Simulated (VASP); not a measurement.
# GaSb2 (P6/mmm) in VASP: single point with PBE

Aim: the single point of GaSb2 with PBE.

Everything below comes from runs of VASP 6.6.1. Logs are shortened: lines on timing, memory, paths and dates and some standing lists are left out, and cuts for length are marked.

## 1. The cell of the first run

Symmetry: P6/mmm, No. 191, hexagonal system. Conventional cell: a = 3.201 Å, b = 3.201 Å, c = 8.939 Å, α = 90.00°, β = 90.00°, γ = 120.00°. Ga (site symmetry 6/mmm) has 2 Sb at 2.91 Å and 6 Ga at 3.20 Å within 3.8 Å. Sb (site symmetry 6mm) has 1 Ga at 2.91 Å and 7 Sb at 3.13 to 3.20 Å within 3.8 Å.

## 2. Single point, PBE

Contents of INCAR:

```
SYSTEM = GaSb2
ALGO = Normal ; EDIFF = 1E-6
ENCUT = 500 ; GGA = PE
GGA_COMPAT = .FALSE. ; ISIF = 2
ISMEAR = 0 ; LASPH = .TRUE.
LCHARG = .FALSE. ; LREAL = .FALSE.
LWAVE = .FALSE. ; NBANDS = 32
NELM = 120 ; PREC = Accurate
SIGMA = 0.2
```

Contents of KPOINTS:

```
k-points
0
G
  6 4 4
  0 0 0
```

Contents of POSCAR:

```
GaSb2
1.0
    3.2010502241      0.0000000000      0.0000000000
    0.0000000000      5.5443816258      0.0000000000
    0.0000000000      0.0000000000      8.9393806574
Ga Sb
2 4
Direct
    0.0000000000      0.0000000000      0.5000000000
    0.5000000000      0.5000000000      0.5000000000
    0.5000000000      0.5000000000      0.8251915665
    0.0000000000      0.0000000000      0.8251915665
    0.0000000000      0.0000000000      0.1748084335
    0.5000000000      0.5000000000      0.1748084335
```

Potentials or basis: VASP PAW PBE potentials, release 64 (Ga_d, Sb).

Launch:

```
$ cat potpaw_PBE.64/Ga_d/POTCAR potpaw_PBE.64/Sb/POTCAR > POTCAR
$ mpirun -np 1 vasp_std > vasp.out
```

OUTCAR:

```text
SYSTEM = GaSb2
   EDIFF = 1E-6
   ENCUT = 500
   GGA = PE
   ISIF = 2
   ISMEAR = 0
   LASPH = .TRUE.
   LREAL = .FALSE.
   NELM = 120
   PREC = Accurate

 ion  position               nearest neighbor table
   1  0.000  0.000  0.500-   4 2.91   5 2.91
   2  0.500  0.500  0.500-   3 2.91   6 2.91
   3  0.500  0.500  0.825-   2 2.91   6 3.13   4 3.20   4 3.20   4 3.20   4 3.20
   4  0.000  0.000  0.825-   1 2.91   5 3.13   3 3.20   3 3.20   3 3.20   3 3.20
   5  0.000  0.000  0.175-   1 2.91   4 3.13   6 3.20   6 3.20   6 3.20   6 3.20
   6  0.500  0.500  0.175-   2 2.91   3 3.13   5 3.20   5 3.20   5 3.20   5 3.20

  LATTYP: Found a simple orthorhombic cell.
 ALAT       =     3.2010502241
 B/A-ratio  =     1.7320508076
 C/A-ratio  =     2.7926399249

  Lattice vectors:

 A1 = (   3.2010502241,   0.0000000000,   0.0000000000)
 A2 = (   0.0000000000,   5.5443816258,   0.0000000000)
 A3 = (   0.0000000000,   0.0000000000,   8.9393806574)

Analysis of symmetry for initial positions (statically):
=====================================================================
 Subroutine PRICEL returns following result:

  LATTYP: Found a hexagonal cell.
 ALAT       =     3.2010502241
 C/A-ratio  =     2.7926399249

  Lattice vectors:

 A1 = (  -3.2010502241,   0.0000000000,   0.0000000000)
 A2 = (   1.6005251121,  -2.7721908129,   0.0000000000)
 A3 = (   0.0000000000,   0.0000000000,   8.9393806574)

   2 primitive cells build up your supercell.

 Routine SETGRP: Setting up the symmetry group for a
 simple orthorhombic supercell.

 Subroutine GETGRP returns: Found  8 space group operations
 (whereof  8 operations were pure point group operations)
 out of a pool of  8 trial point group operations.

The static configuration has the point symmetry D_2h.

Analysis of symmetry for dynamics (positions and initial velocities):
=====================================================================
 Subroutine PRICEL returns following result:

  LATTYP: Found a hexagonal cell.
 ALAT       =     3.2010502241
 C/A-ratio  =     2.7926399249

  Lattice vectors:

 A1 = (  -3.2010502241,   0.0000000000,   0.0000000000)
 A2 = (   1.6005251121,  -2.7721908129,   0.0000000000)
 A3 = (   0.0000000000,   0.0000000000,   8.9393806574)

   2 primitive cells build up your supercell.

 Routine SETGRP: Setting up the symmetry group for a
 simple orthorhombic supercell.

 Subroutine GETGRP returns: Found  8 space group operations
 (whereof  8 operations were pure point group operations)
 out of a pool of  8 trial point group operations.

The dynamic configuration has the point symmetry D_2h.

 Subroutine INISYM returns: Found  8 space group operations
 (whereof  8 operations are pure point group operations),
 and found     2 'primitive' translations

----------------------------------------------------------------------------------------

                                     Primitive cell

  volume of cell :      79.3274

  direct lattice vectors                    reciprocal lattice vectors
    -3.201050224  0.000000000  0.000000000    -0.312397473 -0.180362765  0.000000000
     1.600525112 -2.772190813  0.000000000    -0.000000000 -0.360725530  0.000000000
     0.000000000  0.000000000  8.939380657     0.000000000  0.000000000  0.111864573

  length of vectors
     3.201050224  3.201050224  8.939380657     0.360725530  0.360725530  0.111864573

  position of ions in fractional coordinates (direct lattice)
     0.000000000  0.000000000  0.500000000
     0.000000000  0.000000000  0.825191567
     0.000000000  0.000000000  0.174808433

  ion indices of the primitive-cell ions
   primitive index   ion index
                 1           1
                 2           4
                 3           5

----------------------------------------------------------------------------------------

 KPOINTS: k-points

Automatic generation of k-mesh.
 Grid dimensions read from file:
 generate k-points for:    6    4    4

 Generating k-lattice:

  Cartesian coordinates                     Fractional coordinates (reciprocal lattice)
     0.052066245  0.000000000  0.000000000     0.166666667  0.000000000  0.000000000
     0.000000000  0.045090691  0.000000000     0.000000000  0.250000000  0.000000000
     0.000000000  0.000000000  0.027966143     0.000000000  0.000000000  0.250000000

  Length of vectors
     0.052066245  0.045090691  0.027966143

  Shift w.r.t. Gamma in fractional coordinates (k-lattice)
     0.000000000  0.000000000  0.000000000

 Subroutine IBZKPT returns following result:
 ===========================================

 Found     36 irreducible k-points:

 Following reciprocal coordinates:
            Coordinates               Weight
  0.000000  0.000000  0.000000      1.000000
  0.166667  0.000000  0.000000      2.000000
  0.333333  0.000000  0.000000      2.000000
  0.500000  0.000000  0.000000      1.000000
  0.000000  0.250000  0.000000      2.000000
  0.166667  0.250000  0.000000      4.000000
[... 16 lines left out ...]
  0.333333  0.500000  0.250000      4.000000
  0.500000  0.500000  0.250000      2.000000
 [... further k-points ...]
   k-points           NKPTS =     36   k-points in BZ     NKDIM =     36   number of bands    NBANDS=     32
   number of dos      NEDOS =    301   number of ions     NIONS =      6
   total plane-waves  NPLWV =  67200
   dimension x,y,z NGX =    24 NGY =   40 NGZ =   70
   dimension x,y,z NGXF=    48 NGYF=   80 NGZF=  140
   ions per type =               2   4
   NGX,Y,Z   is equivalent  to a cutoff of  12.46, 11.99, 13.02 a.u.
   NGXF,Y,Z  is equivalent  to a cutoff of  24.93, 23.99, 26.04 a.u.
 SYSTEM =  GaSb2
   PREC   = accura    normal or accurate (medium, high low for compatibility)
   ISTART =      0    job   : 0-new  1-cont  2-samecut
   ICHARG =      2    charge: 1-file 2-atom 10-const
   ISPIN  =      1    spin polarized calculation?
   LNONCOLLINEAR =      F non collinear calculations
   LSORBIT =      F    spin-orbit coupling
   LASPH  =      T    aspherical Exc in radial PAW
   ENCUT  =  500.0 eV  36.75 Ry    6.06 a.u.   5.84 10.11 16.30*2*pi/ulx,y,z
   NELM   =    120;   NELMIN=  2; NELMDL= -5     # of ELM steps
   EDIFF  = 0.1E-05   stopping-criterion for ELM
   LREAL  =      F    real-space projection
   EDIFFG = 0.1E-04   stopping-criterion for IOM
   NSW    =      0    number of steps for IOM
   IBRION =     -1    ionic relax: 0-MD 1-quasi-New 2-CG
   NFREE  =      0    steps in history (QN), initial steepest desc. (CG)
   ISIF   =      2    stress and relaxation
   ISYM   =      2    0-nonsym 1-usesym 2-fastsym
   POTIM  = 0.5000    time-step for ionic-motion
   TEBEG  =    0.0;   TEEND  =   0.0 temperature during run
   PSTRESS=    0.0 pullay stress
   NELECT =      46.0000    total number of electrons
   NUPDOWN=      -1.0000    fix difference up-down
   EMIN   =  10.00;   EMAX   =-10.00  energy-range for DOS
   EFERMI =   0.00;   METHOD = LEGACY
   ISMEAR =     0;   SIGMA  =   0.20  broadening in eV -4-tet -1-fermi 0-gaus
   EFERMI_NEDOS =   21; number of points for ismear=-14 and -15
   IALGO  =     38    algorithm
   IMIX   =      4    mixing-type and parameters
     AMIX     =   0.40;   BMIX     =  1.00
     AMIX_MAG =   1.60;   BMIX_MAG =  1.00
  volume/ion in A,a.u.               =      26.44       178.44
  Fermi-wavevector in a.u.,A,eV,Ry     =   1.083535  2.047585 15.973905  1.174049
  Thomas-Fermi vector in A             =   2.219604
   LORBIT       =      0    0 simple, 1 ext, 2 COOP (PROOUT), +10 PAW based schemes
   GGA     = PE    functional components
   LHFCALC =     F    Hartree Fock is set to
   AEXX    =    0.0000 exact exchange contribution
   IVDW    =     0    specifies the selected vdW correction
   LEPSILON=     F    determine dielectric tensor
   LRPA    =     F    only Hartree local field effects (RPA)
 non-spin polarized calculation
 Gauss-broadening in eV      SIGMA  =   0.20
  energy-cutoff  :      500.00
  volume of cell :      158.65
 maximum number of plane-waves:      4056
 NGX is ok and might be reduce to    24

 number of electron      46.0000003 magnetization

 Free energy of the ion-electron system (eV)
  ---------------------------------------------------
  ext. energy  EPLUGINS =         0.00000000
  ---------------------------------------------------
  free energy    TOTEN  =       -21.23946518 eV

  energy without entropy =      -21.17768957  energy(sigma->0) =      -21.20857737

 E-fermi :   6.7555     XC(G=0):  -9.9624

 val. band max:        6.7456192793   @ k =   0.1667   0.0000   0.5000
 cond. band min:       6.8514999707   @ k =   0.3333   0.0000   0.2500
 fundamental gap:      0.1058806914
 Fermi energy:         6.7554767805

 k-point     1 :       0.0000    0.0000    0.0000
  band No.  band energies     occupation
      1      -8.2240      2.00000
      2      -8.2150      2.00000
      3      -8.1705      2.00000
      4      -8.1700      2.00000
      5      -8.1640      2.00000
      6      -8.1156      2.00000
[... 24 lines left out ...]
     31      12.6414      0.00000
     32      12.7950      0.00000

 k-point     2 :       0.1667    0.0000    0.0000
  band No.  band energies     occupation
      1      -8.2018      2.00000
      2      -8.1908      2.00000
      3      -8.1753      2.00000
      4      -8.1575      2.00000
      5      -8.1461      2.00000
      6      -8.1188      2.00000
[... 24 lines left out ...]
     31      11.8092      0.00000
     32      12.0537      0.00000

 k-point     3 :       0.3333    0.0000    0.0000
  band No.  band energies     occupation
      1      -8.1798      2.00000
      2      -8.1760      2.00000
      3      -8.1412      2.00000
      4      -8.1351      2.00000
      5      -8.1299      2.00000
      6      -8.1285      2.00000
[... 24 lines left out ...]
     31       9.6932      0.00000
     32      11.4505      0.00000

 k-point     4 :       0.5000    0.0000    0.0000
  band No.  band energies     occupation
      1      -8.1651      2.00000
      2      -8.1651      2.00000
      3      -8.1498      2.00000
      4      -8.1498      2.00000
      5      -8.1442      2.00000
      6      -8.1442      2.00000
[... 24 lines left out ...]
     31       8.7407      0.00000
     32       8.7407      0.00000

 k-point     5 :       0.0000    0.2500    0.0000
  band No.  band energies     occupation
      1      -8.2168      2.00000
      2      -8.2030      2.00000
      3      -8.1740      2.00000
      4      -8.1540      2.00000
      5      -8.1537      2.00000
      6      -8.1283      2.00000
[... 584 lines left out ...]
     31      11.5819      0.00000
     32      11.5819      0.00000

 k-point    22 :       0.1667    0.5000    0.2500
  band No.  band energies     occupation
      1      -8.1806      2.00000
      2      -8.1806      2.00000
      3      -8.1714      2.00000
      4      -8.1714      2.00000
      5      -8.1333      2.00000
      6      -8.1333      2.00000
[... 24 lines left out ...]
     31      11.6288      0.00000
     32      11.6288      0.00000

 k-point    23 :       0.3333    0.5000    0.2500
  band No.  band energies     occupation
      1      -8.2131      2.00000
      2      -8.2131      2.00000
      3      -8.1494      2.00000
      4      -8.1494      2.00000
      5      -8.1261      2.00000
      6      -8.1261      2.00000
[... 24 lines left out ...]
     31      11.4161      0.00000
     32      11.4161      0.00000

 k-point    24 :       0.5000    0.5000    0.2500
  band No.  band energies     occupation
      1      -8.2285      2.00000
      2      -8.2285      2.00000
      3      -8.1596      2.00000
      4      -8.1596      2.00000
      5      -8.1116      2.00000
      6      -8.1116      2.00000
[... 24 lines left out ...]
     31      10.0554      0.00000
     32      10.0554      0.00000

 [... further k-points ...]
[... 5 lines left out ...]
  --------------------------------------------------------------------------------------
  -------------------------------------------------------------------------------------
  Total        1.4167145     -0.7220215     -0.7601819     -0.0000000      0.0000000      0.0000000
  in kB       14.3067134     -7.2913452     -7.6767092     -0.0000000      0.0000000      0.0000000
  external PRESSURE =      -0.2204470 kB  Pullay stress =       0.0000000 kB

 VOLUME and BASIS-vectors are now :
 -----------------------------------------------------------------------------
  energy-cutoff  :      500.00
  volume of cell :      158.65
      direct lattice vectors                 reciprocal lattice vectors
     3.201050224  0.000000000  0.000000000     0.312397473  0.000000000  0.000000000
     0.000000000  5.544381626  0.000000000     0.000000000  0.180362765  0.000000000
     0.000000000  0.000000000  8.939380657     0.000000000  0.000000000  0.111864573

 POSITION                                       TOTAL-FORCE (eV/Angst)
 -----------------------------------------------------------------------------------
      0.00000      0.00000      4.46969         0.000000     -0.000000     -0.000000
      1.60053      2.77219      4.46969        -0.000000     -0.000000     -0.000000
      1.60053      2.77219      7.37670         0.000000      0.000000      0.043090
      0.00000      0.00000      7.37670         0.000000      0.000000      0.043090
      0.00000      0.00000      1.56268         0.000000      0.000000     -0.043090
      1.60053      2.77219      1.56268         0.000000      0.000000     -0.043090
 -----------------------------------------------------------------------------------
    total drift:                                0.000000      0.000000     -0.000000

  FREE ENERGIE OF THE ION-ELECTRON SYSTEM (eV)
  ---------------------------------------------------
  free  energy   TOTEN  =       -21.2394651837 eV

  energy  without entropy=      -21.1776895658  energy(sigma->0) =      -21.20857737
```

Run time: 2.4 min. Hardware: 1 thread of Intel Xeon (Emerald Rapids), shared host; peak memory 0.32 GiB.

Results:

```yaml
Free_energy: -21.2395 eV
Pressure: 0.0 GPa
Largest_force: 0.043 eV/Å
Band_gap_on_the_k_mesh: zero (bands 23 and 24 overlap by 3.82 eV)
```

Forces on the atoms (eV/Å):
```
Ga   0.000  0.000  0.000
Ga   0.000  0.000  0.000
Sb   0.000  0.000  0.043
Sb   0.000  0.000  0.043
Sb   0.000  0.000 -0.043
Sb   0.000  0.000 -0.043
```

Stress tensor (GPa, compression positive):
```
 1.43  0.00  0.00
 0.00 -0.73  0.00
 0.00  0.00 -0.77
```

Caveat: spin-orbit coupling is left out, which moves the levels of the heavy elements.

The gap in the log of VASP goes by the Fermi energy; the results here count the filled bands.